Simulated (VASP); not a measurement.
Write the native input for VASP 6.6.1 that does the following.

| Quantity | Value |
| --- | --- |
| Task | single point |
| Functional | PBE |
| Potentials or basis | VASP PAW PBE potentials, release 64 (Ag, I) |
| Cutoff | 400 eV |
| k mesh | 1 × 1 × 23 |
| Occupations | gaussian, width 0.05 eV |
| Spin | collinear spin, ferromagnetic start |
| Starting moments | [0.5, 0.5] μB |
| Dipole correction | no |
| Further INCAR settings | ALGO = Normal; EDIFF = 1e-06; NBANDS = 20 |

The structure of AgI lies in POSCAR:

```
AgI
1.0
   11.3000000000      0.0000000000      0.0000000000
    0.0000000000      9.3000000000      0.0000000000
    0.0000000000      0.0000000000      4.9867093074
Ag I
1 1
Direct
    0.4606480986      0.5000000000      0.0000000000
    0.5393519014      0.5000000000      0.5000000000
```

One way to write it, as run:

INCAR

```
SYSTEM = AgI
PREC = Accurate
ENCUT = 400
EDIFF = 1E-6
ISMEAR = 0
SIGMA = 0.05
LREAL = .False.
LASPH = .True.
NELM = 200
ALGO = Normal
ISIF = 2
LWAVE = .False.
LCHARG = .False.
ISPIN = 2
MAGMOM = 0.5 0.5
LORBIT = 11
LMAXMIX = 4
GGA = PE
NBANDS = 20
GGA_COMPAT = .False.
```

KPOINTS

```
regular mesh
0
Gamma
  1 1 23
  0 0 0
```

Potentials or basis: VASP PAW PBE potentials, release 64 (Ag, I).

The run is started by

```sh
$ cat potpaw_PBE.64/Ag/POTCAR potpaw_PBE.64/I/POTCAR > POTCAR
$ mpirun -np 1 vasp_std > vasp.out
```

Results of the run:

| Quantity | Value |
| --- | --- |
| Largest force | 0.011 eV/Å |
| Band gap on the k mesh | 2.75 eV, indirect (least direct gap 3.16 eV) |
| Net moment | 0.00 μB per cell |
| Valence electrons inside the program's atomic spheres | Ag 9.79; I 4.29 |

Caveat: spin-orbit coupling is left out, which moves the levels of the heavy elements.

It took 4.3 min on 1 thread of Intel(R) Xeon(R) 6975P-C (Granite Rapids), with other jobs on the host, peak memory 0.6 GiB.
